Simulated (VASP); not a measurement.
# AlN (F-43m) in VASP: notebook

Runs on AlN. Level: PBEsol. Tasks: vibrations by perturbation theory, elastic constants.

Everything below comes from runs of VASP 6.6.1. Logs are shortened: lines on timing, memory, paths and dates and some standing lists are left out, and cuts for length are marked.

### Step 1. The cell of the first run

It takes space group F-43m (No. 216, cubic). Conventional cell: a = 4.407 Å, b = 4.407 Å, c = 4.407 Å, α = 90.00°, β = 90.00°, γ = 90.00°. Within 2.5 Å of Al (site symmetry -43m) lie 4 N at 1.91 Å. N (site symmetry -43m) has 4 Al at 1.91 Å within 2.5 Å.

### Step 2. Vibrations by perturbation theory, PBEsol (phonons at volume x 1.02)

Contents of INCAR:

```
  ALGO = Normal
  EDIFF = 1E-8
  ENCUT = 520
  GGA = PS
  IBRION = 8
  ISIF = 2
  ISMEAR = 0
  LASPH = True
  LCHARG = False
  LEPSILON = True
  LREAL = False
  LWAVE = False
  NBANDS = 11
  NELM = 80
  NSW = 1
  PREC = Accurate
  SIGMA = 0.01
```

Contents of KPOINTS:

```
k-points
0
Gamma
  10 10 10
```

Contents of POSCAR:

```
AlN
1.0
    0.0000000000      2.2033360563      2.2033360563
    2.2033360563      0.0000000000      2.2033360563
    2.2033360563      2.2033360563      0.0000000000
Al N
1 1
Direct
    0.0000000000      0.0000000000      0.0000000000
    0.7500000000      0.7500000000      0.7500000000
```

Potentials or basis: VASP PAW PBE potentials, release 64 (Al, N).

Run with:

```
$ cat potpaw_PBE.64/Al/POTCAR potpaw_PBE.64/N/POTCAR > POTCAR
$ mpirun -np 1 vasp_std > vasp.out
```

OUTCAR:

```text
EDIFF = 1E-8
   ENCUT = 520
   GGA = PS
   IBRION = 8
   ISIF = 2
   ISMEAR = 0
   LASPH = True
   LEPSILON = True
   LREAL = False
   NELM = 80
   NSW = 1
   PREC = Accurate

 ion  position               nearest neighbor table
   1  0.000  0.000  0.000-   2 1.91   2 1.91   2 1.91   2 1.91
   2  0.750  0.750  0.750-   1 1.91   1 1.91   1 1.91   1 1.91

  LATTYP: Found a face centered cubic cell.
 ALAT       =     4.4066721126

  Lattice vectors:

 A1 = (   0.0000000000,   2.2033360563,   2.2033360563)
 A2 = (   2.2033360563,   0.0000000000,   2.2033360563)
 A3 = (   2.2033360563,   2.2033360563,   0.0000000000)

Analysis of symmetry for initial positions (statically):
=====================================================================
 Subroutine PRICEL returns:
 Original cell was already a primitive cell.

 Routine SETGRP: Setting up the symmetry group for a
 face centered cubic supercell.

 Subroutine GETGRP returns: Found 24 space group operations
 (whereof 24 operations were pure point group operations)
 out of a pool of 48 trial point group operations.

The static configuration has the point symmetry T_d .

Analysis of symmetry for dynamics (positions and initial velocities):
=====================================================================
 Subroutine PRICEL returns:
 Original cell was already a primitive cell.

 Routine SETGRP: Setting up the symmetry group for a
 face centered cubic supercell.

 Subroutine GETGRP returns: Found 24 space group operations
 (whereof 24 operations were pure point group operations)
 out of a pool of 48 trial point group operations.

The dynamic configuration has the point symmetry T_d .

 Subroutine INISYM returns: Found 24 space group operations
 (whereof 24 operations are pure point group operations),
 and found     1 'primitive' translations

----------------------------------------------------------------------------------------

                                     Primitive cell

  volume of cell :      21.3930

  direct lattice vectors                    reciprocal lattice vectors
     0.000000000  2.203336056  2.203336056    -0.226928615  0.226928615  0.226928615
     2.203336056  0.000000000  2.203336056     0.226928615 -0.226928615  0.226928615
     2.203336056  2.203336056  0.000000000     0.226928615  0.226928615 -0.226928615

  length of vectors
     3.115987733  3.115987733  3.115987733     0.393051891  0.393051891  0.393051891

  position of ions in fractional coordinates (direct lattice)
     0.000000000  0.000000000  0.000000000
     0.750000000  0.750000000  0.750000000

  ion indices of the primitive-cell ions
   primitive index   ion index
                 1           1
                 2           2

----------------------------------------------------------------------------------------

 KPOINTS: k-points

Automatic generation of k-mesh.
 Grid dimensions read from file:
 generate k-points for:   10   10   10

 Generating k-lattice:

  Cartesian coordinates                     Fractional coordinates (reciprocal lattice)
    -0.022692862  0.022692862  0.022692862     0.100000000  0.000000000  0.000000000
     0.022692862 -0.022692862  0.022692862     0.000000000  0.100000000  0.000000000
     0.022692862  0.022692862 -0.022692862     0.000000000  0.000000000  0.100000000

  Length of vectors
     0.039305189  0.039305189  0.039305189

  Shift w.r.t. Gamma in fractional coordinates (k-lattice)
     0.000000000  0.000000000  0.000000000

 Subroutine IBZKPT returns following result:
 ===========================================

 Found     47 irreducible k-points:

 Following reciprocal coordinates:
            Coordinates               Weight
  0.000000  0.000000  0.000000      1.000000
  0.100000  0.000000  0.000000      8.000000
[... 440 lines left out ...]
      direct lattice vectors                 reciprocal lattice vectors
     0.000000000  2.203336056  2.203336056    -0.226928615  0.226928615  0.226928615
     2.203336056  0.000000000  2.203336056     0.226928615 -0.226928615  0.226928615
     2.203336056  2.203336056  0.000000000     0.226928615  0.226928615 -0.226928615

 POSITION                                       TOTAL-FORCE (eV/Angst)
 -----------------------------------------------------------------------------------
      0.00000      0.00000      0.00000        -0.000000     -0.000000     -0.000000
      3.30500      3.30500      3.30500         0.000000      0.000000      0.000000
 -----------------------------------------------------------------------------------
    total drift:                               -0.000000     -0.000000     -0.000000

  FREE ENERGIE OF THE ION-ELECTRON SYSTEM (eV)
  ---------------------------------------------------
  free  energy   TOTEN  =       -15.6064334842 eV

  energy  without entropy=      -15.6064334842  energy(sigma->0) =      -15.60643348

 HEAD OF MICROSCOPIC STATIC DIELECTRIC TENSOR (INDEPENDENT PARTICLE, excluding Hartree and local field effects)
 ------------------------------------------------------
           4.872636    -0.000000     0.000000
           0.000000     4.872636     0.000000
           0.000000     0.000000     4.872636
 ------------------------------------------------------

 Free energy of the ion-electron system (eV)
  ---------------------------------------------------
  ---------------------------------------------------
  free energy    TOTEN  =        -0.23621960 eV

  energy without entropy =       -0.23621960

------------------------ aborting loop because EDIFF is reached ----------------------------------------

--------------------------------------- Ionic step        2  -------------------------------------------

------------------------ aborting loop because EDIFF is reached ----------------------------------------

--------------------------------------- Ionic step        3  -------------------------------------------

------------------------ aborting loop because EDIFF is reached ----------------------------------------

 PIEZOELECTRIC TENSOR FIELD DIRECTION 3  (e Angst)
 -----------------------------------------------------------------------------
    -0.00044  0.83363  0.00000           ( -0.00000  0.00403  0.00000)
     0.83363 -0.00044  0.00000           (  0.00403 -0.00000  0.00000)
     0.00000  0.00000  0.00047           (  0.00000  0.00000 -0.00000)

 PIEZOELECTRIC TENSOR FIELD DIRECTION 3  (C/m^2)
 -----------------------------------------------------------------------------
    -0.00033  0.62432  0.00000
     0.62432 -0.00033  0.00000
     0.00000  0.00000  0.00035

--------------------------------------- Ionic step        4  -------------------------------------------

------------------------ aborting loop because EDIFF is reached ----------------------------------------

[... ionic steps 5 to 6 ...]

--------------------------------------- Ionic step        7  -------------------------------------------

 Free energy of the ion-electron system (eV)
  ---------------------------------------------------
  ---------------------------------------------------
  free energy    TOTEN  =        -0.23656514 eV

  energy without entropy =       -0.23656514

------------------------ aborting loop because EDIFF is reached ----------------------------------------

 INTERNAL STRAIN TENSOR  FOR ION    2  DIRECTION 1   (eV/Angst):
 -----------------------------------------------------------------------------
     0.00000  0.00000  0.00000
     0.00000  0.00032  7.94777
     0.00000  7.94777  0.00032

 MACROSCOPIC STATIC DIELECTRIC TENSOR (including local field effects in DFT)
 ------------------------------------------------------
           4.680222     0.000000    -0.000000
           0.000000     4.680222     0.000000
          -0.000000     0.000000     4.680222
 ------------------------------------------------------

 PIEZOELECTRIC TENSOR (including local field effects)  for field in x, y, z        (e  Angst)
          XX          YY          ZZ          XY          YZ          ZX
  --------------------------------------------------------------------------------
  x    -0.00000    -0.00000    -0.00000     0.00000     0.83337     0.00000
  y    -0.00000     0.00000    -0.00000     0.00000     0.00000     0.83337
  z     0.00000    -0.00000     0.00000     0.83337     0.00000     0.00000

 PIEZOELECTRIC TENSOR (including local field effects)  for field in x, y, z        (C/m^2)
          XX          YY          ZZ          XY          YZ          ZX
  --------------------------------------------------------------------------------
  x    -0.00000    -0.00000    -0.00000     0.00000     0.62413     0.00000
  y    -0.00000     0.00000    -0.00000     0.00000     0.00000     0.62413
  z     0.00000    -0.00000     0.00000     0.62413     0.00000     0.00000

 BORN EFFECTIVE CHARGES (including local field effects) (in |e|, cummulative output)
 ---------------------------------------------------------------------------------
 ion    1
    1     2.53664     0.00000     0.00000
    2    -0.00000     2.53664    -0.00000
    3     0.00000     0.00000     2.53664
 ion    2
    1    -2.53664     0.00000     0.00000
    2     0.00000    -2.53664     0.00000
    3     0.00000     0.00000    -2.53664

 INTERNAL STRAIN TENSOR FOR ION    2 for displacements in x,y,z  (eV/Angst):
          X           Y           Z          XY          YZ          ZX
  --------------------------------------------------------------------------------
  x    -0.00000     0.00000     0.00000     0.00000     7.94777     0.00000
  y     0.00000    -0.00000     0.00000     0.00000     0.00000     7.94777
  z     0.00000     0.00000    -0.00000     7.94777     0.00000     0.00000

 SECOND DERIVATIVES (NOT SYMMETRIZED)
 ------------------------------------
               1X          1Y          1Z          2X          2Y          2Z
  1X   -13.582507    0.000000    0.000000   13.582507    0.000000    0.000000
  1Y     0.000000  -13.582507    0.000000    0.000000   13.582507    0.000000
  1Z     0.000000    0.000000  -13.582507    0.000000    0.000000   13.582507
  2X    13.582752    0.000000    0.000000  -13.582752    0.000000    0.000000
  2Y     0.000000   13.582752    0.000000    0.000000  -13.582752    0.000000
  2Z     0.000000    0.000000   13.582752    0.000000    0.000000  -13.582752

 Eigenvectors and eigenvalues of the dynamical matrix
 ----------------------------------------------------

   1 f  =   18.977164 THz   119.237035 2PiTHz  633.010040 cm-1    78.483207 meV
             X         Y         Z           dx          dy          dz
      0.000000  0.000000  0.000000     0.000000   -0.584494   -0.000000
      3.305004  3.305004  3.305004    -0.000000    0.811398   -0.000000
[... 21 lines left out ...]
   6 f/i=    0.000081 THz     0.000510 2PiTHz    0.002706 cm-1     0.000336 meV
             X         Y         Z           dx          dy          dz
      0.000000  0.000000  0.000000     0.003171   -0.568314   -0.579116
      3.305004  3.305004  3.305004     0.002284   -0.409388   -0.417169

--------------------------------------------------------------------------------------------------------

 MACROSCOPIC STATIC DIELECTRIC TENSOR IONIC CONTRIBUTION
 ------------------------------------------------------
           4.007065     0.000000     0.000000
           0.000000     4.007065     0.000000
           0.000000     0.000000     4.007065
 ------------------------------------------------------

 ELASTIC MODULI CONTR FROM IONIC RELAXATION (kBar)
 Direction    XX          YY          ZZ          XY          YZ          ZX
 --------------------------------------------------------------------------------
 XX          -0.0000      0.0000      0.0000     -0.0000      0.0000     -0.0000
 YY           0.0000     -0.0000     -0.0000     -0.0000     -0.0000      0.0000
 ZZ           0.0000     -0.0000     -0.0000      0.0000     -0.0000     -0.0000
 XY          -0.0000     -0.0000      0.0000   -325.6513     -0.0000     -0.0000
 YZ           0.0000     -0.0000     -0.0000     -0.0000   -325.6513     -0.0000
 ZX          -0.0000      0.0000     -0.0000     -0.0000     -0.0000   -325.6513
 --------------------------------------------------------------------------------

 PIEZOELECTRIC TENSOR IONIC CONTR  for field in x, y, z        (C/m^2)
          XX          YY          ZZ          XY          YZ          ZX
  --------------------------------------------------------------------------------
  x     0.00000    -0.00000    -0.00000    -0.00000    -1.07488    -0.00000
  y    -0.00000     0.00000    -0.00000    -0.00000    -0.00000    -1.07488
  z    -0.00000    -0.00000     0.00000    -1.07488    -0.00000    -0.00000
```

It took 96 s on 1 thread of Intel Xeon Platinum 8559C (Emerald Rapids), shared host; peak memory 0.21 GiB.

Results:

```yaml
Electronic_dielectric_tensor_diagonal: 4.68
Born_charges_mean_of_the_diagonal: Al +2.54; N -2.54 e
Highest_phonon_frequency_at_Γ_LO-TO_splitting_left_out: 633 cm⁻¹
```

Phonon frequencies in cm⁻¹ (negative: imaginary):
```
              q point        frequencies
(0.000, 0.000, 0.000)  0 0 0 633 633 633
```

Electronic dielectric tensor:
```
4.68 0.00 0.00
0.00 4.68 0.00
0.00 0.00 4.68
```

Born effective charge tensors (e):
atom 1, Al
```
2.54 0.00 0.00
0.00 2.54 0.00
0.00 0.00 2.54
```
atom 2, N
```
-2.54  0.00  0.00
 0.00 -2.54  0.00
 0.00  0.00 -2.54
```

Caveat: the cell differs from its parent crystal (phonons at volume x 1.02); the cell wasn't relaxed at this level first, which shifts response properties; the PAW data sets were made with another functional, which shifts forces and pressure a little.

### Step 3. Elastic constants, PBEsol

This run uses another cell than the first one, of 9.16 Å³/atom, 0.857 times its volume.

Contents of INCAR:

```
ALGO = Normal
EDIFF = 1E-8
ENCUT = 600
GGA = PS
IBRION = 6
ISIF = 3
ISMEAR = 0
LASPH = T
LCHARG = F
LREAL = F
LWAVE = F
NELM = 60
NFREE = 2
NSW = 1
POTIM = 0.015
PREC = Accurate
SIGMA = 0.01
```

KPOINTS is that of step 2.

Contents of POSCAR:

```
AlN
1.0
    0.0000000000      2.0926605048      2.0926605048
    2.0926605048      0.0000000000      2.0926605048
    2.0926605048      2.0926605048      0.0000000000
Al N
1 1
Direct
    0.0000000000      0.0000000000      0.0000000000
    0.7500000000      0.7500000000      0.7500000000
```

Potentials or basis: VASP PAW PBE potentials, release 64 (Al, N).

Run with:

```
$ cat potpaw_PBE.64/Al/POTCAR potpaw_PBE.64/N/POTCAR > POTCAR
$ mpirun -np 1 vasp_std > vasp.out
```

OUTCAR:

```text
EDIFF = 1E-8
   ENCUT = 600
   GGA = PS
   IBRION = 6
   ISIF = 3
   ISMEAR = 0
   LASPH = T
   LREAL = F
   NELM = 60
   NFREE = 2
   NSW = 1
   POTIM = 0.015
   PREC = Accurate

 ion  position               nearest neighbor table
   1  0.000  0.000  0.000-   2 1.81   2 1.81   2 1.81   2 1.81
   2  0.750  0.750  0.750-   1 1.81   1 1.81   1 1.81   1 1.81

  LATTYP: Found a face centered cubic cell.
 ALAT       =     4.1853210096

  Lattice vectors:

 A1 = (   0.0000000000,   2.0926605048,   2.0926605048)
 A2 = (   2.0926605048,   0.0000000000,   2.0926605048)
 A3 = (   2.0926605048,   2.0926605048,   0.0000000000)

Analysis of symmetry for initial positions (statically):
=====================================================================
[... 686 lines left out ...]
  x     0.00000     0.00000     0.00000     0.00000   -17.46115     0.00000
  y     0.00000     0.00000     0.00000     0.00000     0.00000   -17.46115
  z     0.00000     0.00000     0.00000   -17.46115     0.00000     0.00000

 INTERNAL STRAIN TENSOR FOR ION    2 for displacements in x,y,z  (eV/Angst):
          X           Y           Z          XY          YZ          ZX
  --------------------------------------------------------------------------------
  x     0.00000    -0.00000    -0.00000     0.00000    17.45983     0.00000
  y     0.00000     0.00000     0.00000     0.00000     0.00000    17.45983
  z    -0.00000    -0.00000     0.00000    17.45983     0.00000     0.00000

 Eigenvectors and eigenvalues of the dynamical matrix
 ----------------------------------------------------

   1 f  =   23.608191 THz   148.334641 2PiTHz  787.484500 cm-1    97.635590 meV
             X         Y         Z           dx          dy          dz
      0.000000  0.000000  0.000000     0.000000    0.584473    0.000000
      3.138991  3.138991  3.138991     0.000000   -0.811413    0.000000
[... 21 lines left out ...]
   6 f/i=    0.000717 THz     0.004503 2PiTHz    0.023904 cm-1     0.002964 meV
             X         Y         Z           dx          dy          dz
      0.000000  0.000000  0.000000     0.000000    0.000000    0.811413
      3.138991  3.138991  3.138991     0.000000    0.000000    0.584473

--------------------------------------------------------------------------------------------------------

 ELASTIC MODULI CONTR FROM IONIC RELAXATION (kBar)
 Direction    XX          YY          ZZ          XY          YZ          ZX
 --------------------------------------------------------------------------------
 XX          -0.0000     -0.0000     -0.0000      0.0000     -0.0000     -0.0000
 YY          -0.0000     -0.0000     -0.0000      0.0000      0.0000     -0.0000
 ZZ          -0.0000     -0.0000     -0.0000      0.0000      0.0000     -0.0000
 XY           0.0000      0.0000      0.0000  -1267.8217     -0.0000     -0.0000
 YZ          -0.0000      0.0000      0.0000     -0.0000  -1267.8217      0.0000
 ZX          -0.0000     -0.0000     -0.0000      0.0000      0.0000  -1267.8217
 --------------------------------------------------------------------------------

 TOTAL ELASTIC MODULI (kBar)
 Direction    XX          YY          ZZ          XY          YZ          ZX
 --------------------------------------------------------------------------------
 XX        3647.7041   2603.9674   2603.9674     -0.0000      0.0000     -0.0000
 YY        2603.9674   3647.7041   2603.9674     -0.0000     -0.0000      0.0000
 ZZ        2603.9674   2603.9674   3647.7041      0.0000      0.0000      0.0000
 XY          -0.0000     -0.0000      0.0000   1973.9294     -0.0000     -0.0000
 YZ           0.0000     -0.0000      0.0000     -0.0000   1973.9294      0.0000
 ZX          -0.0000      0.0000      0.0000      0.0000      0.0000   1973.9294
 --------------------------------------------------------------------------------
```

stdout:

```text
POSCAR found type information on POSCAR AlN
 POSCAR found :  2 types and       2 ions
 scaLAPACK will be used
 -----------------------------------------------------------------------------
|                                                                             |
|                                                                             |
|     You enforced a specific xc type in the INCAR file but a different       |
|     I HOPE YOU KNOW WHAT YOU ARE DOING!                                     |
[... 32 lines left out ...]
 Finite differences progress:
 bond charge predicted
 Finite differences progress:
 bond charge predicted
 Finite differences progress:
 bond charge predicted
 Finite differences progress:
 bond charge predicted
 Finite differences progress:
 bond charge predicted
 Finite differences progress:
 bond charge predicted
 Finite differences progress:
```

It took 2.1 min on 1 thread of Intel Xeon Platinum 8559C (Emerald Rapids), shared host; peak memory 0.23 GiB.

What came out:

* Elastic constants C11, C12, C44: 400, 296, 197 GPa
* Voigt bulk modulus: 330 GPa
* Highest phonon frequency at Γ, LO-TO splitting left out: 787 cm⁻¹

Phonon frequencies in cm⁻¹ (negative: imaginary):
```tsv
q point	frequencies
(0.000, 0.000, 0.000)	0 0 0 787 787 787
```

Elastic tensor in Voigt notation (GPa, in the Cartesian axes of the cell as first typed):
```
400 296 296   0   0   0
296 400 296   0   0   0
296 296 400   0   0   0
  0   0   0 197   0   0
  0   0   0   0 197   0
  0   0   0   0   0 197
```

Clamped-ion elastic tensor (GPa):
```
400 296 296   0   0   0
296 400 296   0   0   0
296 296 400   0   0   0
  0   0   0 324   0   0
  0   0   0   0 324   0
  0   0   0   0   0 324
```

On the elastic constants: the cell is under a pressure of 35.2 GPa, the mean of the first three numbers on the first "in kB" line of OUTCAR. By convention, VASP's IBRION = 6 tables give the curvature of the energy in logarithmic strain, while the moduli and stability follow from the slopes of stress against strain. In a stressed cell the two differ by the pressure in the nine constants of the upper-left block (C11, C12, …, C33). So 35.2 GPa was added to those nine, and the others, such as C44, are unchanged. That makes C11 400 GPa in place of 365, and the Voigt bulk modulus 330 GPa in place of 295. The table in the OUTCAR excerpt is as VASP printed it.

Caveat: the cell is under stress, which shifts elastic constants; the PAW data sets were made with another functional, which shifts forces and pressure a little.

[end of part 1 of 3]
